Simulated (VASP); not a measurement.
# GaSbH2 in VASP: a series of runs

Runs on GaSbH2. Level: PBE+D3(BJ). Tasks: single point.

Everything below comes from runs of VASP 6.6.1. Logs are shortened: lines on timing, memory, paths and dates and some standing lists are left out, and cuts for length are marked.

### 1 The cell of the first run

The cell holds a slab with vacuum, 4 atoms: a = 4.349 Å, b = 4.349 Å, c = 18.705 Å, α = 90.00°, β = 90.00°, γ = 120.00°.

### 2 Single point, PBE+D3(BJ)

INCAR reads:

```
PREC = Accurate ; ENCUT = 400
EDIFF = 1E-6 ; ISMEAR = 0
SIGMA = 0.05 ; LREAL = False
LASPH = True ; NELM = 120
ALGO = Normal ; ISIF = 2
LWAVE = False ; LCHARG = True
LDIPOL = True ; IDIPOL = 3
DIPOL = 0.5 0.5 0.297 ; GGA = PE
IVDW = 12 ; LELF = True
LVHAR = True ; LVACPOTAV = True
NBANDS = 18 ; GGA_COMPAT = False
NELMDL = -8
```

KPOINTS reads:

```
regular mesh
0
Gamma
  6 6 1
```

POSCAR reads:

```
GaSbH2
1.0
    4.3491655207      0.0000000000      0.0000000000
   -2.1745827604      3.7664878262      0.0000000000
    0.0000000000      0.0000000000     18.7051453226
Ga Sb H
1 1 2
Direct
    0.3333333333      0.6666666667      0.2515428371
    0.6666666667      0.3333333333      0.2138449037
    0.1208021958      0.5604015796      0.3611383502
   -0.1208021958      0.4395984204      0.3611383502
```

Potentials or basis: VASP PAW PBE potentials, release 64 (Ga_d, Sb, H).

Started as:

```
$ cat potpaw_PBE.64/Ga_d/POTCAR potpaw_PBE.64/Sb/POTCAR potpaw_PBE.64/H/POTCAR > POTCAR
$ mpirun -np 1 vasp_std > vasp.out
```

OUTCAR:

```text
PREC = Accurate
   ENCUT = 400
   EDIFF = 1E-6
   ISMEAR = 0
   LREAL = False
   LASPH = True
   NELM = 120
   ISIF = 2
   GGA = PE
   IVDW = 12
   NELMDL = -8
 IVDW          = 12

 ion  position               nearest neighbor table
   1  0.333  0.667  0.252-   2 2.61   2 2.61   2 2.61
   2  0.667  0.333  0.214-   1 2.61   1 2.61   1 2.61
   3  0.121  0.560  0.361-
   4  0.879  0.440  0.361-

  LATTYP: Found a hexagonal cell.
 ALAT       =     4.3491655207
 C/A-ratio  =     4.3008584598

  Lattice vectors:

 A1 = (   4.3491655207,   0.0000000000,   0.0000000000)
 A2 = (  -2.1745827604,   3.7664878262,   0.0000000000)
 A3 = (   0.0000000000,   0.0000000000,  18.7051453226)

Analysis of symmetry for initial positions (statically):
=====================================================================
 Subroutine PRICEL returns:
 Original cell was already a primitive cell.

 Routine SETGRP: Setting up the symmetry group for a
 hexagonal supercell.

 Subroutine GETGRP returns: Found  2 space group operations
 (whereof  2 operations were pure point group operations)
 out of a pool of 24 trial point group operations.

The static configuration has the point symmetry C_1h.

Analysis of symmetry for dynamics (positions and initial velocities):
=====================================================================
 Subroutine PRICEL returns:
 Original cell was already a primitive cell.

 Routine SETGRP: Setting up the symmetry group for a
 hexagonal supercell.

 Subroutine GETGRP returns: Found  2 space group operations
 (whereof  2 operations were pure point group operations)
 out of a pool of 24 trial point group operations.

The dynamic configuration has the point symmetry C_1h.

 Subroutine INISYM returns: Found  2 space group operations
 (whereof  2 operations are pure point group operations),
 and found     1 'primitive' translations

----------------------------------------------------------------------------------------

                                     Primitive cell

  volume of cell :     306.4105

  direct lattice vectors                    reciprocal lattice vectors
     4.349165521  0.000000000  0.000000000     0.229929166  0.132749666  0.000000000
    -2.174582760  3.766487826  0.000000000     0.000000000  0.265499332  0.000000000
     0.000000000  0.000000000 18.705145323     0.000000000  0.000000000  0.053461226

  length of vectors
     4.349165521  4.349165521 18.705145323     0.265499332  0.265499332  0.053461226

  position of ions in fractional coordinates (direct lattice)
     0.333333333  0.666666667  0.251542837
     0.666666667  0.333333333  0.213844904
     0.120802196  0.560401580  0.361138350
     0.879197804  0.439598420  0.361138350

  ion indices of the primitive-cell ions
   primitive index   ion index
                 1           1
                 2           2
                 3           3
                 4           4

----------------------------------------------------------------------------------------

 KPOINTS: regular mesh

Automatic generation of k-mesh.
 Grid dimensions read from file:
 generate k-points for:    6    6    1

 Generating k-lattice:

  Cartesian coordinates                     Fractional coordinates (reciprocal lattice)
     0.038321528  0.022124944  0.000000000     0.166666667  0.000000000  0.000000000
     0.000000000  0.044249889  0.000000000     0.000000000  0.166666667  0.000000000
     0.000000000  0.000000000  0.053461226     0.000000000  0.000000000  1.000000000

  Length of vectors
     0.044249889  0.044249889  0.053461226

  Shift w.r.t. Gamma in fractional coordinates (k-lattice)
     0.000000000  0.000000000  0.000000000

 Subroutine IBZKPT returns following result:
 ===========================================

 Found     13 irreducible k-points:

 Following reciprocal coordinates:
            Coordinates               Weight
  0.000000  0.000000  0.000000      1.000000
  0.166667  0.000000  0.000000      2.000000
  0.000000  0.166667  0.000000      4.000000
  0.333333  0.000000  0.000000      2.000000
  0.000000  0.333333  0.000000      4.000000
  0.500000 -0.000000  0.000000      1.000000
  0.000000  0.500000  0.000000      2.000000
  0.166667  0.166667  0.000000      4.000000
 -0.166667  0.333333  0.000000      2.000000
  0.333333  0.166667  0.000000      4.000000
 -0.166667  0.500000  0.000000      4.000000
  0.500000  0.333333  0.000000      4.000000
  0.333333  0.333333  0.000000      2.000000
   k-points           NKPTS =     13   k-points in BZ     NKDIM =     13   number of bands    NBANDS=     18
   number of dos      NEDOS =    301   number of ions     NIONS =      4
   total plane-waves  NPLWV =  98784
   dimension x,y,z NGX =    28 NGY =   28 NGZ =  126
   dimension x,y,z NGXF=    56 NGYF=   56 NGZF=  252
   ions per type =               1   1   2
   NGX,Y,Z   is equivalent  to a cutoff of  10.70, 10.70, 11.20 a.u.
   NGXF,Y,Z  is equivalent  to a cutoff of  21.41, 21.41, 22.40 a.u.
 SYSTEM =  unknown system
   PREC   = accura    normal or accurate (medium, high low for compatibility)
   ISTART =      0    job   : 0-new  1-cont  2-samecut
   ICHARG =      2    charge: 1-file 2-atom 10-const
   ISPIN  =      1    spin polarized calculation?
   LNONCOLLINEAR =      F non collinear calculations
   LSORBIT =      F    spin-orbit coupling
   LASPH  =      T    aspherical Exc in radial PAW
   ENCUT  =  400.0 eV  29.40 Ry    5.42 a.u.   7.09  7.09 30.50*2*pi/ulx,y,z
   NELM   =    120;   NELMIN=  2; NELMDL= -8     # of ELM steps
   EDIFF  = 0.1E-05   stopping-criterion for ELM
   LREAL  =      F    real-space projection
   EDIFFG = 0.1E-04   stopping-criterion for IOM
   NSW    =      0    number of steps for IOM
   IBRION =     -1    ionic relax: 0-MD 1-quasi-New 2-CG
   NFREE  =      0    steps in history (QN), initial steepest desc. (CG)
   ISIF   =      2    stress and relaxation
   ISYM   =      2    0-nonsym 1-usesym 2-fastsym
   POTIM  = 0.5000    time-step for ionic-motion
   TEBEG  =    0.0;   TEEND  =   0.0 temperature during run
   PSTRESS=    0.0 pullay stress
   NELECT =      20.0000    total number of electrons
   NUPDOWN=      -1.0000    fix difference up-down
   EMIN   =  10.00;   EMAX   =-10.00  energy-range for DOS
   EFERMI =   0.00;   METHOD = LEGACY
   ISMEAR =     0;   SIGMA  =   0.05  broadening in eV -4-tet -1-fermi 0-gaus
   EFERMI_NEDOS =   21; number of points for ismear=-14 and -15
   IALGO  =     38    algorithm
   IMIX   =      4    mixing-type and parameters
     AMIX     =   0.40;   BMIX     =  1.00
     AMIX_MAG =   1.60;   BMIX_MAG =  1.00
  volume/ion in A,a.u.               =      76.60       516.94
  Fermi-wavevector in a.u.,A,eV,Ry     =   0.659149  1.245611  5.911425  0.434477
  Thomas-Fermi vector in A             =   1.731194
   LORBIT       =      0    0 simple, 1 ext, 2 COOP (PROOUT), +10 PAW based schemes
   GGA     = PE    functional components
   LHFCALC =     F    Hartree Fock is set to
   AEXX    =    0.0000 exact exchange contribution
   IVDW    =    12    specifies the selected vdW correction
   LEPSILON=     F    determine dielectric tensor
   LRPA    =     F    only Hartree local field effects (RPA)
 non-spin polarized calculation
 Gauss-broadening in eV      SIGMA  =   0.05
  energy-cutoff  :      400.00
  volume of cell :      306.41
 maximum number of plane-waves:      5595
   NGX = 15   NGY = 15   NGZ = 61

 dipolmoment           0.000000      0.000000      0.000014 electrons x Angstroem

 number of electron      19.9999995 magnetization

 dipolmoment           0.000000      0.000000     -0.086418 electrons x Angstroem

 Free energy of the ion-electron system (eV)
  ---------------------------------------------------
  ext. energy  EPLUGINS =         0.00000000
  ---------------------------------------------------
  free energy    TOTEN  =       -12.63925314 eV

  energy without entropy =      -12.63925314  energy(sigma->0) =      -12.63925314

 E-fermi :  -2.6749     XC(G=0):  -2.7222

 val. band max:       -2.9485921157   @ k =   0.0000   0.0000   0.0000
 cond. band min:      -2.2152487784   @ k =   0.0000   0.0000   0.0000
 fundamental gap:      0.7333433373
 Fermi energy:        -2.6748779829

 k-point     1 :       0.0000    0.0000    0.0000
  band No.  band energies     occupation
      1     -17.5904      2.00000
      2     -17.5345      2.00000
      3     -17.5228      2.00000
      4     -17.4628      2.00000
      5     -17.4455      2.00000
      6     -13.0122      2.00000
[... 10 lines left out ...]
     17       2.1988      0.00000
     18       3.2362      0.00000

 k-point     2 :       0.1667    0.0000    0.0000
  band No.  band energies     occupation
      1     -17.5856      2.00000
      2     -17.5340      2.00000
      3     -17.5262      2.00000
      4     -17.4665      2.00000
      5     -17.4419      2.00000
      6     -12.7622      2.00000
[... 10 lines left out ...]
     17       2.6512      0.00000
     18       3.3535      0.00000

 k-point     3 :       0.0000    0.1667    0.0000
  band No.  band energies     occupation
      1     -17.5865      2.00000
      2     -17.5376      2.00000
      3     -17.5237      2.00000
      4     -17.4608      2.00000
      5     -17.4456      2.00000
      6     -12.7692      2.00000
[... 10 lines left out ...]
     17       2.5283      0.00000
     18       3.4074      0.00000

 k-point     4 :       0.3333    0.0000    0.0000
  band No.  band energies     occupation
      1     -17.5756      2.00000
      2     -17.5336      2.00000
      3     -17.5332      2.00000
      4     -17.4739      2.00000
      5     -17.4343      2.00000
      6     -12.0716      2.00000
[... 10 lines left out ...]
     17       3.5834      0.00000
     18       3.9259      0.00000

 k-point     5 :       0.0000    0.3333    0.0000
  band No.  band energies     occupation
      1     -17.5786      2.00000
      2     -17.5444      2.00000
      3     -17.5249      2.00000
      4     -17.4609      2.00000
      5     -17.4413      2.00000
      6     -12.1135      2.00000
[... 10 lines left out ...]
     17       3.4941      0.00000
     18       3.9158      0.00000

 k-point     6 :       0.5000   -0.0000    0.0000
  band No.  band energies     occupation
      1     -17.5699      2.00000
      2     -17.5380      2.00000
      3     -17.5329      2.00000
      4     -17.4776      2.00000
      5     -17.4304      2.00000
      6     -11.4608      2.00000
[... 10 lines left out ...]
     17       4.2124      0.00000
     18       4.3501      0.00000

 k-point     7 :       0.0000    0.5000    0.0000
  band No.  band energies     occupation
      1     -17.5747      2.00000
      2     -17.5481      2.00000
      3     -17.5254      2.00000
      4     -17.4625      2.00000
      5     -17.4377      2.00000
      6     -11.5811      2.00000
[... 10 lines left out ...]
     17       4.2336      0.00000
     18       4.2982      0.00000

 k-point     8 :       0.1667    0.1667    0.0000
  band No.  band energies     occupation
      1     -17.5790      2.00000
      2     -17.5385      2.00000
      3     -17.5275      2.00000
      4     -17.4676      2.00000
      5     -17.4388      2.00000
      6     -12.2964      2.00000
[... 10 lines left out ...]
     17       3.1064      0.00000
     18       3.5723      0.00000

 k-point     9 :      -0.1667    0.3333    0.0000
  band No.  band energies     occupation
      1     -17.5807      2.00000
      2     -17.5440      2.00000
      3     -17.5239      2.00000
      4     -17.4573      2.00000
      5     -17.4453      2.00000
      6     -12.3185      2.00000
[... 10 lines left out ...]
     17       3.2665      0.00000
     18       3.5668      0.00000

 k-point    10 :       0.3333    0.1667    0.0000
  band No.  band energies     occupation
      1     -17.5701      2.00000
      2     -17.5421      2.00000
      3     -17.5302      2.00000
      4     -17.4736      2.00000
      5     -17.4328      2.00000
      6     -11.5355      2.00000
[... 10 lines left out ...]
     17       3.8758      0.00000
     18       4.4375      0.00000

 k-point    11 :      -0.1667    0.5000    0.0000
  band No.  band energies     occupation
      1     -17.5734      2.00000
      2     -17.5489      2.00000
      3     -17.5254      2.00000
      4     -17.4621      2.00000
      5     -17.4387      2.00000
      6     -11.6172      2.00000
[... 10 lines left out ...]
     17       3.8724      0.00000
     18       4.1889      0.00000

 k-point    12 :       0.5000    0.3333    0.0000
  band No.  band energies     occupation
      1     -17.5725      2.00000
      2     -17.5468      2.00000
      3     -17.5268      2.00000
      4     -17.4659      2.00000
      5     -17.4366      2.00000
      6     -11.5910      2.00000
[... 10 lines left out ...]
     17       3.8697      0.00000
     18       4.4210      0.00000

 k-point    13 :       0.3333    0.3333    0.0000
  band No.  band energies     occupation
      1     -17.5677      2.00000
      2     -17.5495      2.00000
      3     -17.5276      2.00000
      4     -17.4680      2.00000
      5     -17.4349      2.00000
      6     -11.2104      2.00000
[... 10 lines left out ...]
     17       4.3479      0.00000
     18       4.5868      0.00000

------------------------ aborting loop because EDIFF is reached ----------------------------------------

 Edisp (eV)   -0.40547

 E8    (eV) :    -0.1795

  FORCE on cell =-STRESS in cart. coord.  units (eV):
  Direction    XX          YY          ZZ          XY          YZ          ZX
  --------------------------------------------------------------------------------------
  -------------------------------------------------------------------------------------
  Total      -1.79146    -0.83674     1.96506    -0.82681     0.36332     0.62929
  in kB      -9.36727    -4.37518    10.27502    -4.32328     1.89975     3.29048
  external pressure =       -1.16 kB  Pullay stress =        0.00 kB

 VOLUME and BASIS-vectors are now :
 -----------------------------------------------------------------------------
  energy-cutoff  :      400.00
  volume of cell :      306.41
      direct lattice vectors                 reciprocal lattice vectors
     4.349165521  0.000000000  0.000000000     0.229929166  0.132749666  0.000000000
    -2.174582760  3.766487826  0.000000000     0.000000000  0.265499332  0.000000000
     0.000000000  0.000000000 18.705145323     0.000000000  0.000000000  0.053461226

 POSITION                                       TOTAL-FORCE (eV/Angst)
 -----------------------------------------------------------------------------------
     -0.00000      2.51099      4.70515         0.202086      0.116675     -0.292706
      2.17458      1.25550      4.00000        -0.378872     -0.218742     -0.554527
     -0.69325      2.11075      6.75515        -2.275481     -1.313750      0.621548
      2.86783      1.65574      6.75515         2.452267      1.415817      0.225685
 -----------------------------------------------------------------------------------
    total drift:                               -0.000110     -0.000084      0.000498

  FREE ENERGIE OF THE ION-ELECTRON SYSTEM (eV)
  ---------------------------------------------------
  free  energy   TOTEN  =       -13.0447186816 eV

  energy  without entropy=      -13.0447186816  energy(sigma->0) =      -13.04471868

 vacuum level on the upper side and lower side of the slab         1.419         2.373
```

Wall time 77 s (1 thread of Intel Xeon 8481C, shared host); peak memory 0.32 GiB.

Results:

```
Free energy                : -13.0447 eV
Largest force              : 2.841 eV/Å
Band gap on the k mesh     : 0.73 eV
Dispersion energy per atom : -0.101 eV
```

Forces in eV/Å, atoms in the order of the input:
```
Ga   0.202  0.117 -0.293
Sb  -0.379 -0.219 -0.555
H   -2.275 -1.314  0.622
H    2.452  1.416  0.226
```

Caveat: spin-orbit coupling is left out, which moves the levels of the heavy elements.

### 3 Single point, PBE+D3(BJ)

INCAR reads:

```
PREC = Accurate
ENCUT = 400
EDIFF = 1E-6
ISMEAR = 0
SIGMA = 0.05
LREAL = False
LASPH = True
NELM = 120
ALGO = Normal
ISIF = 2
LWAVE = False
LCHARG = False
LDIPOL = True
IDIPOL = 3
DIPOL = 0.5 0.5 0.263
GGA = PE
IVDW = 12
NBANDS = 18
GGA_COMPAT = False
NELMDL = -8
```

KPOINTS reads:

```
Automatic mesh
0
Gamma
  6 6 1
```

POSCAR: that of step 2 with these lines changed.

```diff
@@ -10,3 +10,3 @@
     0.6666666667      0.3333333333      0.2138449037
-    0.1208021958      0.5604015796      0.3611383502
-   -0.1208021958      0.4395984204      0.3611383502
+    0.0862872827      0.5431439854      0.2927079810
+   -0.0862872827      0.4568560146      0.2927079810
```

Potentials or basis: VASP PAW PBE potentials, release 64 (Ga_d, Sb, H).

Started as:

```
$ cat potpaw_PBE.64/Ga_d/POTCAR potpaw_PBE.64/Sb/POTCAR potpaw_PBE.64/H/POTCAR > POTCAR
$ mpirun -np 1 vasp_std > vasp.out
```

Wall time 2.3 min (1 thread of Intel Xeon (Emerald Rapids), shared host); peak memory 0.32 GiB.

The run converged. Its results:

| Property | Result |
| --- | --- |
| Free energy | -7.7485 eV |
| Largest force | 13.131 eV/Å |
| Band gap on the k mesh | 0.47 eV |
| Dispersion energy per atom | -0.100 eV |

Forces in eV/Å, atoms in the order of the input:
```
Ga   9.358  5.403 -7.460
Sb  -3.581 -2.068 -3.885
H    1.640  0.947  9.323
H   -7.417 -4.282  2.022
```

Levels at points of the mesh, in eV from the valence-band top:
| k point | band 6 | band 7 | band 8 | band 9 | band 10 | band 11 | band 12 | band 13 | band 14 | band 15 |
| --- | --- | --- | --- | --- | --- | --- | --- | --- | --- | --- |
| (0.00, 0.00, 0.00) | -13.47 | -8.24 | -2.50 | -1.32 | -0.84 | 0.91 | 2.31 | 2.62 | 3.56 | 3.93 |
| (0.50, 0.00, 0.00) | -12.82 | -9.23 | -3.95 | -2.39 | -1.89 | 1.18 | 3.80 | 5.09 | 5.27 | 5.60 |
| (0.00, 0.50, 0.00) | -13.02 | -8.05 | -5.67 | -2.07 | -0.89 | 0.52 | 2.73 | 4.49 | 5.30 | 5.50 |

Caveat: spin-orbit coupling is left out, which moves the levels of the heavy elements.

[end of part 1 of 2]
